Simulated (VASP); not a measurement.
# Ta2N (P-3m1) in VASP: a series of runs, part 2 of 2

VASP 6.6.1.

## 5. Single point, PBEsol (13.46 Å³/atom)

This run uses another cell than the first one, of 13.46 Å³/atom.

INCAR

```
SYSTEM = Ta2N
  ALGO = Normal
  EDIFF = 1E-6
  ENCUT = 520
  GGA = PS
  ISIF = 2
  ISMEAR = 0
  LASPH = .TRUE.
  LCHARG = .FALSE.
  LREAL = .FALSE.
  LWAVE = .FALSE.
  NBANDS = 20
  NELM = 60
  PREC = Accurate
  SIGMA = 0.15
```

KPOINTS

```
k-points
0
G
  18 18 10
  0 0 0
```

POSCAR

```
Ta2N
1.0
    3.0986257813      0.0000000000      0.0000000000
   -1.5493128906      2.6834886434      0.0000000000
    0.0000000000      0.0000000000      4.8558488094
Ta N
2 1
Direct
    0.6666666667      0.3333333333      0.7463700642
    0.3333333333      0.6666666667      0.2536299358
    0.0000000000      0.0000000000      0.0000000000
```

Potentials or basis: VASP PAW PBE potentials, release 64 (Ta_pv, N).

Launch:

```console
cat potpaw_PBE.64/Ta_pv/POTCAR potpaw_PBE.64/N/POTCAR > POTCAR
mpirun -np 1 vasp_std > vasp.out
```

OUTCAR:

```text
SYSTEM = Ta2N
   EDIFF = 1E-6
   ENCUT = 520
   GGA = PS
   ISIF = 2
   ISMEAR = 0
   LASPH = .TRUE.
   LREAL = .FALSE.
   NELM = 60
   PREC = Accurate

 ion  position               nearest neighbor table
   1  0.667  0.333  0.746-   3 2.17   3 2.17   3 2.17   2 2.99   2 2.99   2 2.99   2 3.04   2 3.04
                             2 3.04
   2  0.333  0.667  0.254-   3 2.17   3 2.17   3 2.17   1 2.99   1 2.99   1 2.99   1 3.04   1 3.04
                             1 3.04
   3  0.000  0.000  0.000-   1 2.17   2 2.17   2 2.17   1 2.17   1 2.17   2 2.17

  LATTYP: Found a hexagonal cell.
 ALAT       =     3.0986257813
 C/A-ratio  =     1.5670975304

  Lattice vectors:

 A1 = (   3.0986257813,   0.0000000000,   0.0000000000)
 A2 = (  -1.5493128906,   2.6834886434,   0.0000000000)
 A3 = (   0.0000000000,   0.0000000000,   4.8558488094)

Analysis of symmetry for initial positions (statically):
=====================================================================
 Subroutine PRICEL returns:
 Original cell was already a primitive cell.

 Routine SETGRP: Setting up the symmetry group for a
 hexagonal supercell.

 Subroutine GETGRP returns: Found 12 space group operations
 (whereof 12 operations were pure point group operations)
 out of a pool of 24 trial point group operations.

The static configuration has the point symmetry D_3d.

Analysis of symmetry for dynamics (positions and initial velocities):
=====================================================================
 Subroutine PRICEL returns:
 Original cell was already a primitive cell.

 Routine SETGRP: Setting up the symmetry group for a
 hexagonal supercell.

 Subroutine GETGRP returns: Found 12 space group operations
 (whereof 12 operations were pure point group operations)
 out of a pool of 24 trial point group operations.

The dynamic configuration has the point symmetry D_3d.

 Subroutine INISYM returns: Found 12 space group operations
[... 109 lines left out ...]
   PSTRESS=    0.0 pullay stress
   NELECT =      27.0000    total number of electrons
   NUPDOWN=      -1.0000    fix difference up-down
   EMIN   =  10.00;   EMAX   =-10.00  energy-range for DOS
   EFERMI =   0.00;   METHOD = LEGACY
   ISMEAR =     0;   SIGMA  =   0.15  broadening in eV -4-tet -1-fermi 0-gaus
   EFERMI_NEDOS =   21; number of points for ismear=-14 and -15
   IALGO  =     38    algorithm
   IMIX   =      4    mixing-type and parameters
     AMIX     =   0.40;   BMIX     =  1.00
     AMIX_MAG =   1.60;   BMIX_MAG =  1.00
  volume/ion in A,a.u.               =      13.46        90.83
  Fermi-wavevector in a.u.,A,eV,Ry     =   1.431588  2.705309 27.884384  2.049444
  Thomas-Fermi vector in A             =   2.551308
   LORBIT       =      0    0 simple, 1 ext, 2 COOP (PROOUT), +10 PAW based schemes
   GGA     = PS    functional components
   LHFCALC =     F    Hartree Fock is set to
   AEXX    =    0.0000 exact exchange contribution
   IVDW    =     0    specifies the selected vdW correction
   LEPSILON=     F    determine dielectric tensor
   LRPA    =     F    only Hartree local field effects (RPA)
 non-spin polarized calculation
 Gauss-broadening in eV      SIGMA  =   0.15
  energy-cutoff  :      520.00
  volume of cell :       40.38
 maximum number of plane-waves:      1108
   NGX = 11   NGY = 11   NGZ = 19

 number of electron      27.0000001 magnetization

 Free energy of the ion-electron system (eV)
  ---------------------------------------------------
  ext. energy  EPLUGINS =         0.00000000
  ---------------------------------------------------
  free energy    TOTEN  =       -36.48851255 eV

  energy without entropy =      -36.47467506  energy(sigma->0) =      -36.48159380

 E-fermi :   7.3953     XC(G=0): -13.0374

 val. band max:        7.3896189447   @ k =   0.1667   0.1667   0.1000
 cond. band min:       7.3962961073   @ k =   0.5000   0.0000   0.4000
 fundamental gap:      0.0066771626
 Fermi energy:         7.3952642507

 k-point     1 :       0.0000    0.0000    0.0000
  band No.  band energies     occupation
      1     -28.2256      2.00000
      2     -27.4715      2.00000
      3     -27.4715      2.00000
      4     -27.3423      2.00000
      5     -27.3423      2.00000
      6     -27.2229      2.00000
[... 541 lines left out ...]
     19      12.1096      0.00000
     20      12.2506      0.00000

 [... further k-points ...]
[... 5 lines left out ...]
  --------------------------------------------------------------------------------------
  -------------------------------------------------------------------------------------
  Total       -1.2843883     -1.2843883     -1.3271806     -0.0000000      0.0000000      0.0000000
  in kB      -50.9650995    -50.9650995    -52.6631178     -0.0000000      0.0000000      0.0000000
  external PRESSURE =     -51.5311056 kB  Pullay stress =       0.0000000 kB

 VOLUME and BASIS-vectors are now :
 -----------------------------------------------------------------------------
  energy-cutoff  :      520.00
  volume of cell :       40.38
      direct lattice vectors                 reciprocal lattice vectors
     3.098625781  0.000000000  0.000000000     0.322723707  0.186324619  0.000000000
    -1.549312891  2.683488643  0.000000000     0.000000000  0.372649239  0.000000000
     0.000000000  0.000000000  4.855848809     0.000000000  0.000000000  0.205937219

 POSITION                                       TOTAL-FORCE (eV/Angst)
 -----------------------------------------------------------------------------------
      1.54931      0.89450      3.62426         0.000000     -0.000000      0.055349
     -0.00000      1.78899      1.23159        -0.000000      0.000000     -0.055349
      0.00000      0.00000      0.00000        -0.000000      0.000000      0.000000
 -----------------------------------------------------------------------------------
    total drift:                                0.000000     -0.000000      0.000000

  FREE ENERGIE OF THE ION-ELECTRON SYSTEM (eV)
  ---------------------------------------------------
  free  energy   TOTEN  =       -36.4885125485 eV

  energy  without entropy=      -36.4746750574  energy(sigma->0) =      -36.48159380
```

It took 2.2 min on 1 thread of AMD EPYC 9R45 (Zen 5), shared host; peak memory 0.31 GiB.

Results:

| Item | Value |
| --- | --- |
| Free energy | -36.4885 eV |
| Pressure | -5.2 GPa |
| Largest force | 0.055 eV/Å |
| Band gap on the k mesh | zero (an odd number of electrons rules out a gap without spin polarisation) |

Forces in eV/Å, atoms in the order of the input:
```
Ta   0.000  0.000  0.055
Ta   0.000  0.000 -0.055
N    0.000  0.000  0.000
```

Caveat: the cell stands under tension; the PAW data sets were made with another functional, which shifts forces and pressure a little; spin-orbit coupling is left out, which moves the levels of the heavy elements.

## 6. Single point, PBEsol (13.46 Å³/atom)

This run uses another cell than the first one, of 13.46 Å³/atom.

INCAR

```
  PREC = Accurate
  ENCUT = 520
  EDIFF = 1E-6
  ISMEAR = 0
  SIGMA = 0.15
  LREAL = False
  LASPH = True
  NELM = 100
  ALGO = Normal
  ISIF = 2
  LWAVE = False
  LCHARG = False
  GGA = PS
  NBANDS = 20
```

KPOINTS

```
regular mesh
0
Gamma
  18 18 10
```

POSCAR

```
Ta2N
1.0
    3.1615341624      0.0000000000      0.0000000000
   -1.5807670812      2.7379688996      0.0000000000
    0.0000000000      0.0000000000      4.6645275033
Ta N
2 1
Direct
    0.6666666667      0.3333333333      0.7463700642
    0.3333333333      0.6666666667      0.2536299358
    0.0000000000      0.0000000000      0.0000000000
```

Potentials or basis: VASP PAW PBE potentials, release 64 (Ta_pv, N).

Launch:

```console
cat potpaw_PBE.64/Ta_pv/POTCAR potpaw_PBE.64/N/POTCAR > POTCAR
mpirun -np 1 vasp_std > vasp.out
```

OUTCAR:

```text
PREC = Accurate
   ENCUT = 520
   EDIFF = 1E-6
   ISMEAR = 0
   LREAL = False
   LASPH = True
   NELM = 100
   ISIF = 2
   GGA = PS

 ion  position               nearest neighbor table
   1  0.667  0.333  0.746-   3 2.18   3 2.18   3 2.18   2 2.94   2 2.94   2 2.94   2 2.99   2 2.99
                             2 2.99
   2  0.333  0.667  0.254-   3 2.18   3 2.18   3 2.18   1 2.94   1 2.94   1 2.94   1 2.99   1 2.99
                             1 2.99
   3  0.000  0.000  0.000-   1 2.18   2 2.18   1 2.18   2 2.18   1 2.18   2 2.18

  LATTYP: Found a hexagonal cell.
 ALAT       =     3.1615341624
 C/A-ratio  =     1.4754000000

  Lattice vectors:

 A1 = (   3.1615341624,   0.0000000000,   0.0000000000)
 A2 = (  -1.5807670812,   2.7379688996,   0.0000000000)
 A3 = (   0.0000000000,   0.0000000000,   4.6645275033)

Analysis of symmetry for initial positions (statically):
=====================================================================
 Subroutine PRICEL returns:
 Original cell was already a primitive cell.

 Routine SETGRP: Setting up the symmetry group for a
[... 162 lines left out ...]
 Free energy of the ion-electron system (eV)
  ---------------------------------------------------
  ext. energy  EPLUGINS =         0.00000000
  ---------------------------------------------------
  free energy    TOTEN  =       -36.42180521 eV

  energy without entropy =      -36.40969263  energy(sigma->0) =      -36.41574892

 E-fermi :   7.3569     XC(G=0): -13.0336

 val. band max:        7.3543573913   @ k =   0.0556  -0.0000   0.0000
 cond. band min:       7.3677127624   @ k =   0.3333   0.1667   0.4000
 fundamental gap:      0.0133553711
 Fermi energy:         7.3568971969

 k-point     1 :       0.0000    0.0000    0.0000
  band No.  band energies     occupation
      1     -28.2268      2.00000
      2     -27.5332      2.00000
      3     -27.5332      2.00000
      4     -27.3572      2.00000
      5     -27.3572      2.00000
      6     -27.1195      2.00000
[... 541 lines left out ...]
     19      11.9111      0.00000
     20      12.3814      0.00000

 [... further k-points ...]
[... 5 lines left out ...]
  --------------------------------------------------------------------------------------
  -------------------------------------------------------------------------------------
  Total       -2.3314299     -2.3314299      1.1459276      0.0000000      0.0000000     -0.0000000
  in kB      -92.5121745    -92.5121745     45.4709168      0.0000000      0.0000000     -0.0000000
  external PRESSURE =     -46.5178107 kB  Pullay stress =       0.0000000 kB

 VOLUME and BASIS-vectors are now :
 -----------------------------------------------------------------------------
  energy-cutoff  :      520.00
  volume of cell :       40.38
      direct lattice vectors                 reciprocal lattice vectors
     3.161534162  0.000000000  0.000000000     0.316302133  0.182617122  0.000000000
    -1.580767081  2.737968900  0.000000000     0.000000000  0.365234244  0.000000000
     0.000000000  0.000000000  4.664527503     0.000000000  0.000000000  0.214383986

 POSITION                                       TOTAL-FORCE (eV/Angst)
 -----------------------------------------------------------------------------------
      1.58077      0.91266      3.48146         0.000000     -0.000000      0.485523
     -0.00000      1.82531      1.18306        -0.000000      0.000000     -0.485523
      0.00000      0.00000      0.00000         0.000000      0.000000      0.000000
 -----------------------------------------------------------------------------------
    total drift:                                0.000000     -0.000000      0.000000

  FREE ENERGIE OF THE ION-ELECTRON SYSTEM (eV)
  ---------------------------------------------------
  free  energy   TOTEN  =       -36.4218052074 eV

  energy  without entropy=      -36.4096926323  energy(sigma->0) =      -36.41574892
```

It took 2 min on 1 thread of AMD EPYC 9R45 (Zen 5), shared host; peak memory 0.32 GiB.

What came out:

* Free energy: -36.4218 eV
* Pressure: -4.7 GPa
* Largest force: 0.486 eV/Å
* Band gap on the k mesh: zero (an odd number of electrons rules out a gap without spin polarisation)

Forces on the atoms (eV/Å):
```
Ta   0.000  0.000  0.486
Ta   0.000  0.000 -0.486
N    0.000  0.000  0.000
```

Stress tensor (GPa, compression positive):
```
-9.25  0.00  0.00
 0.00 -9.25  0.00
 0.00  0.00  4.55
```

Levels at points of the mesh, in eV from the Fermi level:
| k point | band 11 | band 12 | band 13 | band 14 | band 15 | band 16 |
| --- | --- | --- | --- | --- | --- | --- |
| (0.00, 0.00, 0.00) | -4.74 | -0.20 | -0.20 | -0.09 | -0.08 | -0.08 |
| (0.50, 0.00, 0.00) | -4.53 | -2.68 | -1.39 | 1.50 | 2.55 | 3.56 |
| (0.00, 0.00, 0.50) | -2.37 | -2.30 | -1.37 | -1.37 | 1.82 | 2.12 |
| (0.50, 0.00, 0.50) | -3.08 | -2.14 | -2.08 | 0.14 | 0.60 | 2.89 |

Caveat: the stress differs along the axes, from -9 to 5 GPa; the PAW data sets were made with another functional, which shifts forces and pressure a little; spin-orbit coupling is left out, which moves the levels of the heavy elements.

## 7. Summary

| cell | gap on the mesh (eV) | pressure (GPa) | largest force (eV/Å) |
| --- | --- | --- | --- |
| a = 3.107, b = 3.107, c = 5.018 Å, angles 90.0, 90.0, 120.0°, 3 atoms | none | -15.1 | 0.10 |
| a = 3.037, b = 3.037, c = 5.055 Å, angles 90.0, 90.0, 120.0°, 3 atoms | none | -4.9 | 0.35 |
| a = 2.977, b = 2.977, c = 5.262 Å, angles 90.0, 90.0, 120.0°, 3 atoms | none | -3.6 | 0.68 |
| a = 3.099, b = 3.099, c = 4.856 Å, angles 90.0, 90.0, 120.0°, 3 atoms | none | -5.2 | 0.06 |
| a = 3.162, b = 3.162, c = 4.665 Å, angles 90.0, 90.0, 120.0°, 3 atoms | none | -4.7 | 0.49 |

Alike in all rows: task single point; level PBEsol; potentials or basis VASP PAW PBE potentials, release 64 (Ta_pv, N); no spin polarisation; k mesh 18 × 18 × 10; cutoff (eV) 520; smearing gaussian 0.15 eV.

Caveats: the PAW data sets were made with another functional, which shifts forces and pressure a little; spin-orbit coupling is left out, which moves the levels of the heavy elements; the stress differs along the axes, from -19 to -13 GPa (at least some runs); the stress differs along the axes, from -13 to -1 GPa (at least some runs); the stress differs along the axes, from -19 to 4 GPa (at least some runs); the cell stands under tension (at least some runs); the stress differs along the axes, from -9 to 5 GPa (at least some runs).

Absolute energies hang on the potentials; compare differences alone.
